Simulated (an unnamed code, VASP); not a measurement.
AlV2C: VASP beside the unnamed code

File POSCAR:

```
AlV2C
1.0
    2.8875990726      0.0000000000      0.0000000000
   -1.4437995363      2.5007341528      0.0000000000
    0.0000000000      0.0000000000     13.1048231100
Al V C
2 4 2
Direct
    0.3333333333      0.6666666667      0.2500000000
    0.6666666667      0.3333333333      0.7500000000
    0.3333333333      0.6666666667      0.5863842200
    0.6666666667      0.3333333333      0.4136157800
    0.6666666667      0.3333333333      0.0863842200
    0.3333333333      0.6666666667      0.9136157800
    0.0000000000      0.0000000000      0.0000000000
    0.0000000000      0.0000000000      0.5000000000
```

INCAR.step1

```
SYSTEM = AlV2C
PREC = Accurate
ENCUT = 520
ISMEAR = -1
SIGMA = 0.05
LREAL = .FALSE.
LASPH = .TRUE.
NELM = 150
ISPIN = 2
MAGMOM = 0 0 1.5 1.5 1.5 1.5 0 0
LMAXMIX = 4
NBANDS = 47
GGA = PE
ALGO = Normal
EDIFF = 1E-4
LWAVE = .TRUE.
LCHARG = .FALSE.
KPAR = 4
```

INCAR.step2

```
SYSTEM = AlV2C
PREC = Accurate
ENCUT = 520
EDIFF = 1E-8
ISMEAR = -1
SIGMA = 0.05
LREAL = .FALSE.
LASPH = .TRUE.
NELM = 150
ALGO = Normal
ISIF = 2
LWAVE = .FALSE.
LCHARG = .FALSE.
ISPIN = 2
MAGMOM = 0 0 1.5 1.5 1.5 1.5 0 0
LORBIT = 11
LMAXMIX = 4
METAGGA = R2SCAN
LMIXTAU = .TRUE.
LEFG = .TRUE.
NBANDS = 47
ISTART = 1
KPAR = 4
```

File KPOINTS:

```
regular mesh
0
G
  13 13 3
  0 0 0
```

Input for the unnamed code:

```yaml
crystal:
  lattice:
    - [2.8875990726, 0.0, 0.0]
    - [-1.4437995363, 2.5007341528, 0.0]
    - [0.0, 0.0, 13.10482311]
  atoms:
    - { symbol: Al, position: [0.3333333333, 0.6666666667, 0.25] }
    - { symbol: Al, position: [0.6666666667, 0.3333333333, 0.75] }
    - { symbol: V, position: [0.3333333333, 0.6666666667, 0.58638422], spin: 1.5 }
    - { symbol: V, position: [0.6666666667, 0.3333333333, 0.41361578], spin: 1.5 }
    - { symbol: V, position: [0.6666666667, 0.3333333333, 0.08638422], spin: 1.5 }
    - { symbol: V, position: [0.3333333333, 0.6666666667, 0.91361578], spin: 1.5 }
    - { symbol: C, position: [0.0, 0.0, 0.0] }
    - { symbol: C, position: [0.0, 0.0, 0.5] }
magnetization:
  spin_polarized: true
kpoints:
  mp_grid: { grid: [13, 13, 3] }
scf:
  occupations: { method: fermi_dirac, width: 0.05 }
hamiltonian:
  xc: r2scan
  pseudopotentials: { kind: paw }
output:
  forces: true
  stress: true
  populations: true
  efg:
    quadrupole_moments_barn: { Al: 0.1466, V: -0.052 }
    contact_densities: true
```

Alike in both runs: task electric field gradients; functional r2SCAN; k mesh 13 × 13 × 3; occupations fermi-dirac, width 0.05 eV; collinear spin.

```csv
,VASP,unnamed code
version,VASP 6.6.1,unnamed code
potentials or method,"VASP PAW PBE potentials, release 64 (Al, V_sv, C)","plane-wave PAW, scalar-relativistic"
plane-wave cutoff (eV),520,500
valence electrons in the cell,66,66
```

VASP gave:

* pressure (GPa): -0.3
* traceless stress, the component that is largest in VASP (GPa): 0.22
* rms of the force components (eV/Å): 0.031
* net moment per atom (μB): 0.00
* size of Vzz on the site where it differs most (V/Å²): 16.8

Problem. Estimate the unnamed code's values.

Solution. Pressure (GPa): -0.8; traceless stress, the component that is largest in VASP (GPa): 0.24; rms of the force components (eV/Å): 0.072; net moment per atom (μB): 0.00; size of Vzz on the site where it differs most (V/Å²): 16.0.

VASP's potentials were made for PBE, not for r2SCAN. Atom by atom the forces differ by 0.041 eV/Å (rms over components). With one functional, cell and mesh, what is left measures potentials, basis and numerics. The unnamed code's warnings: seeded moment not kept, stability check not made.

Time and hardware:

- unnamed code: 112 s of wall time on 1 thread of an Arm Neoverse V2, started by `dft run input.yaml --threads 1 --pin off --max-ram 3072MiB --backend cpu --events-out ev --progress --plain --runs-dir out`.

Each run was timed once on a shared host, so it is rough. A time includes anything else that the run computed. The unnamed code was a development build.
